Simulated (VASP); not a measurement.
# MoS2 in VASP: notebook

MoS2 is run at these levels: PBEsol; tasks: single point.

All numbers are computed with VASP 6.6.1; they aren't measurements. Logs are shortened: lines on timing, memory, paths and dates and some standing lists are left out, and cuts for length are marked.

## (1) The cell of the first run

The cell holds a slab with vacuum, 9 atoms: a = 3.141 Å, b = 3.141 Å, c = 28.014 Å, α = 90.00°, β = 90.00°, γ = 120.00°.

## (2) Single point, PBEsol

Contents of INCAR:

```
PREC     = Accurate       # precision mode
ENCUT    = 520            # plane-wave cutoff, eV
EDIFF    = 1E-6           # SCF threshold, eV
ISMEAR   = 0              # smearing method
SIGMA    = 0.05           # smearing width, eV
LREAL    = F              # projectors in reciprocal space
LASPH    = T              # aspherical terms in the spheres
NELM     = 80             # most SCF steps
ALGO     = Normal         # electronic algorithm
ISIF     = 2              # what is computed and relaxed
LWAVE    = F              # write WAVECAR
LCHARG   = T              # write CHGCAR
GGA      = PS             # functional
LELF     = T              # ELF
LVHAR    = T            
NBANDS   = 49             # bands
```

Contents of KPOINTS:

```
regular mesh
0
Gamma
  12 12 1
```

Contents of POSCAR:

```
MoS2
1.0
    3.1407285108      0.0000000000      0.0000000000
   -1.5703642554      2.7199506767      0.0000000000
    0.0000000000      0.0000000000     28.0139064959
Mo S
3 6
Direct
    0.6666666667      0.3333333333      0.0000000000
    0.3333333333      0.6666666667      0.7755311770
    0.3333333333      0.6666666667      0.2244688230
    0.3333333333      0.6666666667      0.0628002119
    0.6666666667      0.3333333333      0.8383361972
    0.6666666667      0.3333333333      0.2872235572
    0.3333333333      0.6666666667      0.9514784107
    0.6666666667      0.3333333333      0.7270550654
    0.6666666667      0.3333333333      0.1759424254
```

Potentials or basis: VASP PAW PBE potentials, release 64 (Mo_sv, S).

The run is started by

```sh
$ cat potpaw_PBE.64/Mo_sv/POTCAR potpaw_PBE.64/S/POTCAR > POTCAR
$ mpirun -np 1 vasp_std > vasp.out
```

OUTCAR:

```text
PREC = Accurate
   ENCUT = 520
   EDIFF = 1E-6
   ISMEAR = 0
   LREAL = F
   LASPH = T
   NELM = 80
   ISIF = 2
   GGA = PS

 ion  position               nearest neighbor table
   1  0.667  0.333  0.000-   7 2.27   7 2.27   7 2.27   4 2.53   4 2.53   4 2.53
   2  0.333  0.667  0.776-   8 2.27   8 2.27   8 2.27   5 2.53   5 2.53   5 2.53
   3  0.333  0.667  0.224-   9 2.27   9 2.27   9 2.27   6 2.53   6 2.53   6 2.53
   4  0.333  0.667  0.063-   1 2.53   1 2.53   1 2.53
   5  0.667  0.333  0.838-   2 2.53   2 2.53   2 2.53
   6  0.667  0.333  0.287-   3 2.53   3 2.53   3 2.53
   7  0.333  0.667  0.951-   1 2.27   1 2.27   1 2.27
   8  0.667  0.333  0.727-   2 2.27   2 2.27   2 2.27
   9  0.667  0.333  0.176-   3 2.27   3 2.27   3 2.27

  LATTYP: Found a hexagonal cell.
 ALAT       =     3.1407285108
 C/A-ratio  =     8.9195568479

  Lattice vectors:

 A1 = (   3.1407285108,   0.0000000000,   0.0000000000)
 A2 = (  -1.5703642554,   2.7199506767,   0.0000000000)
 A3 = (   0.0000000000,   0.0000000000,  28.0139064959)

Analysis of symmetry for initial positions (statically):
=====================================================================
 Subroutine PRICEL returns:
 Original cell was already a primitive cell.

 Routine SETGRP: Setting up the symmetry group for a
 hexagonal supercell.

 Subroutine GETGRP returns: Found  6 space group operations
 (whereof  6 operations were pure point group operations)
 out of a pool of 24 trial point group operations.

The static configuration has the point symmetry C_3v.

Analysis of symmetry for dynamics (positions and initial velocities):
=====================================================================
 Subroutine PRICEL returns:
 Original cell was already a primitive cell.

 Routine SETGRP: Setting up the symmetry group for a
 hexagonal supercell.

 Subroutine GETGRP returns: Found  6 space group operations
 (whereof  6 operations were pure point group operations)
 out of a pool of 24 trial point group operations.

The dynamic configuration has the point symmetry C_3v.

 Subroutine INISYM returns: Found  6 space group operations
 (whereof  6 operations are pure point group operations),
 and found     1 'primitive' translations

----------------------------------------------------------------------------------------

                                     Primitive cell

  volume of cell :     239.3123

  direct lattice vectors                    reciprocal lattice vectors
     3.140728511  0.000000000  0.000000000     0.318397466  0.183826863  0.000000000
    -1.570364255  2.719950677  0.000000000     0.000000000  0.367653726  0.000000000
     0.000000000  0.000000000 28.013906496     0.000000000  0.000000000  0.035696557

  length of vectors
     3.140728511  3.140728511 28.013906496     0.367653726  0.367653726  0.035696557

  position of ions in fractional coordinates (direct lattice)
     0.666666667  0.333333333  0.000000000
     0.333333333  0.666666667  0.775531177
     0.333333333  0.666666667  0.224468823
     0.333333333  0.666666667  0.062800212
     0.666666667  0.333333333  0.838336197
     0.666666667  0.333333333  0.287223557
     0.333333333  0.666666667  0.951478411
     0.666666667  0.333333333  0.727055065
     0.666666667  0.333333333  0.175942425

  ion indices of the primitive-cell ions
   primitive index   ion index
                 1           1
                 2           2
                 3           3
                 4           4
                 5           5
                 6           6
                 7           7
                 8           8
                 9           9

----------------------------------------------------------------------------------------

 KPOINTS: regular mesh

Automatic generation of k-mesh.
 Grid dimensions read from file:
 generate k-points for:   12   12    1

 Generating k-lattice:

  Cartesian coordinates                     Fractional coordinates (reciprocal lattice)
     0.026533122  0.015318905  0.000000000     0.083333333  0.000000000  0.000000000
     0.000000000  0.030637810  0.000000000     0.000000000  0.083333333  0.000000000
     0.000000000  0.000000000  0.035696557     0.000000000  0.000000000  1.000000000

  Length of vectors
     0.030637810  0.030637810  0.035696557

  Shift w.r.t. Gamma in fractional coordinates (k-lattice)
     0.000000000  0.000000000  0.000000000

 Subroutine IBZKPT returns following result:
 ===========================================

 Found     19 irreducible k-points:

 Following reciprocal coordinates:
            Coordinates               Weight
  0.000000  0.000000  0.000000      1.000000
  0.083333  0.000000  0.000000      6.000000
  0.166667  0.000000  0.000000      6.000000
  0.250000  0.000000  0.000000      6.000000
  0.333333 -0.000000  0.000000      6.000000
  0.416667  0.000000  0.000000      6.000000
[... 11 lines left out ...]
  0.333333  0.250000  0.000000     12.000000
  0.333333  0.333333  0.000000      2.000000
   k-points           NKPTS =     19   k-points in BZ     NKDIM =     19   number of bands    NBANDS=     49
   number of dos      NEDOS =    301   number of ions     NIONS =      9
   total plane-waves  NPLWV = 120960
   dimension x,y,z NGX =    24 NGY =   24 NGZ =  210
   dimension x,y,z NGXF=    48 NGYF=   48 NGZF=  420
   ions per type =               3   6
   NGX,Y,Z   is equivalent  to a cutoff of  12.70, 12.70, 12.46 a.u.
   NGXF,Y,Z  is equivalent  to a cutoff of  25.41, 25.41, 24.92 a.u.
 SYSTEM =  unknown system
   PREC   = accura    normal or accurate (medium, high low for compatibility)
   ISTART =      0    job   : 0-new  1-cont  2-samecut
   ICHARG =      2    charge: 1-file 2-atom 10-const
   ISPIN  =      1    spin polarized calculation?
   LNONCOLLINEAR =      F non collinear calculations
   LSORBIT =      F    spin-orbit coupling
   LASPH  =      T    aspherical Exc in radial PAW
   ENCUT  =  520.0 eV  38.22 Ry    6.18 a.u.   5.84  5.84 52.09*2*pi/ulx,y,z
   NELM   =     80;   NELMIN=  2; NELMDL= -5     # of ELM steps
   EDIFF  = 0.1E-05   stopping-criterion for ELM
   LREAL  =      F    real-space projection
   EDIFFG = 0.1E-04   stopping-criterion for IOM
   NSW    =      0    number of steps for IOM
   IBRION =     -1    ionic relax: 0-MD 1-quasi-New 2-CG
   NFREE  =      0    steps in history (QN), initial steepest desc. (CG)
   ISIF   =      2    stress and relaxation
   ISYM   =      2    0-nonsym 1-usesym 2-fastsym
   POTIM  = 0.5000    time-step for ionic-motion
   TEBEG  =    0.0;   TEEND  =   0.0 temperature during run
   PSTRESS=    0.0 pullay stress
   NELECT =      78.0000    total number of electrons
   NUPDOWN=      -1.0000    fix difference up-down
   EMIN   =  10.00;   EMAX   =-10.00  energy-range for DOS
   EFERMI =   0.00;   METHOD = LEGACY
   ISMEAR =     0;   SIGMA  =   0.05  broadening in eV -4-tet -1-fermi 0-gaus
   EFERMI_NEDOS =   21; number of points for ismear=-14 and -15
   IALGO  =     38    algorithm
   IMIX   =      4    mixing-type and parameters
     AMIX     =   0.40;   BMIX     =  1.00
     AMIX_MAG =   1.60;   BMIX_MAG =  1.00
  volume/ion in A,a.u.               =      26.59       179.44
  Fermi-wavevector in a.u.,A,eV,Ry     =   1.126639  2.129038 17.270076  1.269315
  Thomas-Fermi vector in A             =   2.263321
   LORBIT       =      0    0 simple, 1 ext, 2 COOP (PROOUT), +10 PAW based schemes
   GGA     = PS    functional components
   LHFCALC =     F    Hartree Fock is set to
   AEXX    =    0.0000 exact exchange contribution
   IVDW    =     0    specifies the selected vdW correction
   LEPSILON=     F    determine dielectric tensor
   LRPA    =     F    only Hartree local field effects (RPA)
 non-spin polarized calculation
 Gauss-broadening in eV      SIGMA  =   0.05
  energy-cutoff  :      520.00
  volume of cell :      239.31
 maximum number of plane-waves:      6500
 NGX is ok and might be reduce to    24

 number of electron      78.0000001 magnetization

 Free energy of the ion-electron system (eV)
  ---------------------------------------------------
  ext. energy  EPLUGINS =         0.00000000
  ---------------------------------------------------
  free energy    TOTEN  =       -68.48354440 eV

  energy without entropy =      -68.48354430  energy(sigma->0) =      -68.48354435

 E-fermi :   3.6116     XC(G=0):  -7.6710

 val. band max:        3.4673271959   @ k =   0.0000   0.0000   0.0000
 cond. band min:       3.7700117487   @ k =   0.1667   0.1667   0.0000
 fundamental gap:      0.3026845528
 Fermi energy:         3.6116222391

 k-point     1 :       0.0000    0.0000    0.0000
  band No.  band energies     occupation
      1     -58.4208      2.00000
      2     -58.1499      2.00000
      3     -57.8675      2.00000
      4     -32.6459      2.00000
      5     -32.3896      2.00000
      6     -32.3896      2.00000
[... 41 lines left out ...]
     48       6.3351      0.00000
     49       6.3361      0.00000

 k-point     2 :       0.0833    0.0000    0.0000
  band No.  band energies     occupation
      1     -58.4177      2.00000
      2     -58.1468      2.00000
      3     -57.8644      2.00000
      4     -32.6401      2.00000
      5     -32.4204      2.00000
      6     -32.3966      2.00000
[... 41 lines left out ...]
     48       6.1773      0.00000
     49       6.3923      0.00000

 k-point     3 :       0.1667    0.0000    0.0000
  band No.  band energies     occupation
      1     -58.4092      2.00000
      2     -58.1382      2.00000
      3     -57.8558      2.00000
      4     -32.6248      2.00000
      5     -32.5032      2.00000
      6     -32.4155      2.00000
[... 41 lines left out ...]
     48       6.2408      0.00000
     49       6.2956      0.00000

 k-point     4 :       0.2500    0.0000    0.0000
  band No.  band energies     occupation
      1     -58.3975      2.00000
      2     -58.1266      2.00000
      3     -57.8442      2.00000
      4     -32.6257      2.00000
      5     -32.5927      2.00000
      6     -32.4413      2.00000
[... 717 lines left out ...]
     48       6.4502      0.00000
     49       6.8730      0.00000

 k-point    18 :       0.3333    0.2500    0.0000
  band No.  band energies     occupation
      1     -58.3699      2.00000
      2     -58.0990      2.00000
      3     -57.8165      2.00000
      4     -32.7616      2.00000
      5     -32.6219      2.00000
      6     -32.5477      2.00000
[... 41 lines left out ...]
     48       6.3513      0.00000
     49       7.1918      0.00000

 k-point    19 :       0.3333    0.3333    0.0000
  band No.  band energies     occupation
      1     -58.3683      2.00000
      2     -58.0974      2.00000
      3     -57.8150      2.00000
      4     -32.7301      2.00000
      5     -32.6720      2.00000
      6     -32.5447      2.00000
[... 41 lines left out ...]
     48       6.1397      0.00000
     49       7.6059      0.00000

------------------------ aborting loop because EDIFF is reached ----------------------------------------

  FORCE on cell =-STRESS in cart. coord.  units (eV):
  Direction    XX          YY          ZZ          XY          YZ          ZX
  --------------------------------------------------------------------------------------
  -------------------------------------------------------------------------------------
  Total        4.2355594      4.2355594      2.7184009      0.0000000      0.0000000      0.0000000
  in kB       28.3567375     28.3567375     18.1994802      0.0000000      0.0000000      0.0000000
  external PRESSURE =      24.9709850 kB  Pullay stress =       0.0000000 kB

 VOLUME and BASIS-vectors are now :
 -----------------------------------------------------------------------------
  energy-cutoff  :      520.00
  volume of cell :      239.31
      direct lattice vectors                 reciprocal lattice vectors
     3.140728511  0.000000000  0.000000000     0.318397466  0.183826863  0.000000000
    -1.570364255  2.719950677  0.000000000     0.000000000  0.367653726  0.000000000
     0.000000000  0.000000000 28.013906496     0.000000000  0.000000000  0.035696557

 POSITION                                       TOTAL-FORCE (eV/Angst)
 -----------------------------------------------------------------------------------
      1.57036      0.90665      0.00000        -0.000000      0.000000      6.020288
     -0.00000      1.81330     21.72566        -0.000000      0.000000      6.070848
     -0.00000      1.81330      6.28825         0.000000      0.000000      6.045289
     -0.00000      1.81330      1.75928         0.000000     -0.000000     -2.311524
      1.57036      0.90665     23.48507         0.000000     -0.000000     -2.317611
      1.57036      0.90665      8.04625         0.000000     -0.000000     -2.345504
     -0.00000      1.81330     26.65463         0.000000     -0.000000     -3.708734
      1.57036      0.90665     20.36765        -0.000000     -0.000000     -3.744399
      1.57036      0.90665      4.92883        -0.000000     -0.000000     -3.708652
 -----------------------------------------------------------------------------------
    total drift:                                0.000000     -0.000000     -0.000038

  FREE ENERGIE OF THE ION-ELECTRON SYSTEM (eV)
  ---------------------------------------------------
  free  energy   TOTEN  =       -68.4835443970 eV

  energy  without entropy=      -68.4835442982  energy(sigma->0) =      -68.48354435
```

It took 6 min on 1 thread of Intel Xeon Platinum 8124M at 3.00GHz (Skylake/Cascade Lake), shared host; peak memory 0.43 GiB.

Results:

```
Free energy            : -68.4835 eV
Largest force          : 6.071 eV/Å
Band gap on the k mesh : 0.30 eV (least direct gap 0.99 eV)
```

Forces on the atoms (eV/Å):
```
Mo   0.000  0.000  6.020
Mo   0.000  0.000  6.071
Mo   0.000  0.000  6.045
S    0.000  0.000 -2.312
S    0.000  0.000 -2.318
S    0.000  0.000 -2.346
S    0.000  0.000 -3.709
S    0.000  0.000 -3.744
S    0.000  0.000 -3.709
```

Caveat: the cell differs from its parent crystal (all S atoms moved -0.200 Å, as atom 4 towards its neighbour atom 7 (S) at 3.119 Å); there is no dipole correction, which matters where the two faces differ; the PAW data sets were made with another functional, which shifts forces and pressure a little.

## (3) Single point, PBEsol

Contents of INCAR:

```
SYSTEM = MoS2
PREC     = Accurate       ! precision mode
ENCUT    = 520            ! plane-wave cutoff, eV
EDIFF    = 1E-6           ! SCF threshold, eV
ISMEAR   = 0              ! smearing method
SIGMA    = 0.05           ! smearing width, eV
LREAL    = .False.        ! projectors in reciprocal space
LASPH    = .True.         ! aspherical terms in the spheres
NELM     = 60             ! most SCF steps
ALGO     = Normal         ! electronic algorithm
ISIF     = 2              ! what is computed and relaxed
LWAVE    = .False.        ! write WAVECAR
LCHARG   = .True.         ! write CHGCAR
GGA      = PS             ! functional
LELF     = .True.         ! ELF
LVHAR    = .True.       
NBANDS   = 49             ! bands
```

Contents of KPOINTS:

```
regular mesh
0
Gamma
  12 12 1
  0 0 0
```

Contents of POSCAR:

```
MoS2
1.0
    3.1407285108      0.0000000000      0.0000000000
   -1.5703642554      2.7199506767      0.0000000000
    0.0000000000      0.0000000000     28.0139064959
Mo S
3 6
Direct
    0.6666666667      0.3333333333      0.0000000000
    0.3333333333      0.6666666667      0.7755311770
    0.3333333333      0.6666666667      0.2244688230
    0.3333333333      0.6666666667      0.0503064171
    0.6666666667      0.3333333333      0.8258424024
    0.6666666667      0.3333333333      0.2747297624
    0.3333333333      0.6666666667      0.9389846159
    0.6666666667      0.3333333333      0.7145612706
    0.6666666667      0.3333333333      0.1634486306
```

Potentials or basis: VASP PAW PBE potentials, release 64 (Mo_sv, S).

The run is started by

```sh
$ cat potpaw_PBE.64/Mo_sv/POTCAR potpaw_PBE.64/S/POTCAR > POTCAR
$ mpirun -np 1 vasp_std > vasp.out
```

Wall time 7.2 min (1 thread of Intel Xeon Platinum 8124M at 3.00GHz (Skylake/Cascade Lake), shared host); peak memory 0.43 GiB.

It converged, with:

- Free energy: -69.2842 eV
- Largest force: 4.628 eV/Å
- Band gap on the k mesh: 0.64 eV (least direct gap 1.36 eV)

Forces on the atoms (eV/Å):
```
Mo   0.000  0.000 -4.595
Mo   0.000  0.000 -4.617
Mo   0.000  0.000 -4.628
S    0.000  0.000  2.705
S    0.000  0.000  2.707
S    0.000  0.000  2.731
S    0.000  0.000  1.890
S    0.000  0.000  1.914
S    0.000  0.000  1.893
```

Levels at points of the mesh, in eV from the valence-band top:
```csv
k point,band 36,band 37,band 38,band 39,band 40,band 41,band 42,band 43
"(0.00, 0.00, 0.00)",-1.76,-0.50,-0.29,0.00,1.60,1.60,1.81,1.81
"(0.50, 0.00, 0.00)",-1.53,-1.33,-1.29,-1.08,1.39,1.61,1.83,1.84
```

Caveat: the cell differs from its parent crystal (all S atoms moved +0.150 Å, as atom 4 towards its neighbour atom 7 (S) at 3.119 Å); there is no dipole correction, which matters where the two faces differ; the PAW data sets were made with another functional, which shifts forces and pressure a little.
